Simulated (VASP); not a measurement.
A run of VASP 6.6.1 is set up as follows.

INCAR

```
PREC = Accurate ; ENCUT = 500
EDIFF = 1E-6 ; ISMEAR = 0
SIGMA = 0.1 ; LREAL = F
LASPH = T ; NELM = 120
ALGO = Normal ; ISIF = 2
LWAVE = F ; LCHARG = T
GGA = PE ; LELF = T
LVHAR = T ; NBANDS = 13
GGA_COMPAT = F
```

KPOINTS

```
regular mesh
0
Gamma
  18 18 18
```

POSCAR

```
Mo
1.0
   -1.5802449985      1.5802449985      1.5802449985
    1.5802449985     -1.5802449985      1.5802449985
    1.5802449985      1.5802449985     -1.5802449985
Mo
1
Direct
    0.0000000000      0.0000000000      0.0000000000
```

Potentials or basis: VASP PAW PBE potentials, release 64 (Mo_sv).

Command:

```console
$ cat potpaw_PBE.64/Mo_sv/POTCAR > POTCAR
$ mpirun -np 1 vasp_std > vasp.out
```

Q: Estimate the pressure.

A: 0.5 GPa.

Q: Predict the band gap on the k mesh.

A: Zero (bands 7 and 8 overlap by 5.27 eV).

Timing: the PBE single point behind this took 23 s (wall time) on one MPI rank of Intel Xeon 8481C. The host was shared, so the time is rough.
